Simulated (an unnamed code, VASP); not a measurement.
**BeB in VASP and in the unnamed code**

```
Be B
1.0
     3.10887    0.00000    0.00000
    -1.55444    2.69236    0.00000
     0.00000    0.00000    1.82757
Be B
1 1
Direct
  0.33333 0.66667 0.50000
  0.66667 0.33333 0.00000
```

Change from the starting cell: the structure that the rattled cell fell into.

Alike in both runs: task relaxation of cell and atoms; functional PBE; k mesh 24 × 24 × 30; occupations gaussian, width 0.1 eV; no spin polarisation.

|  | VASP | unnamed code |
| --- | --- | --- |
| version | VASP 6.6.1 | unnamed code |
| potentials or method | VASP PAW PBE potentials, release 64 (Be, B) | scalar-relativistic, plane waves, PAW |
| plane-wave cutoff (eV) | 600 | 420 |
| valence electrons in the cell | 5 | 5 |

```csv
,VASP,unnamed code,unnamed code less VASP
"gap on the k mesh at the Fermi level, each at its own relaxed structure (eV)",none,none,-
relaxed volume (Å³/atom),7.70,7.70,-0.005
relaxed length of the cell vector where the two differ most in proportion (Å),1.829,1.828,-0.0008
```

A gap of «none» marks a metal or a gap that the smearing closes.

Run times:

- unnamed code: 54 s of wall time on 1 thread of an Intel Xeon Platinum 8488C (Sapphire Rapids), started by `dft run input.yaml --threads 1 --pin off --max-ram 2048MiB --backend cpu --events-out ev --progress --plain --runs-dir out`.

Each time is that of a single run on a shared host, so it is rough. The unnamed code's time covers its whole relaxation, of 6 steps. The unnamed code was a development build.
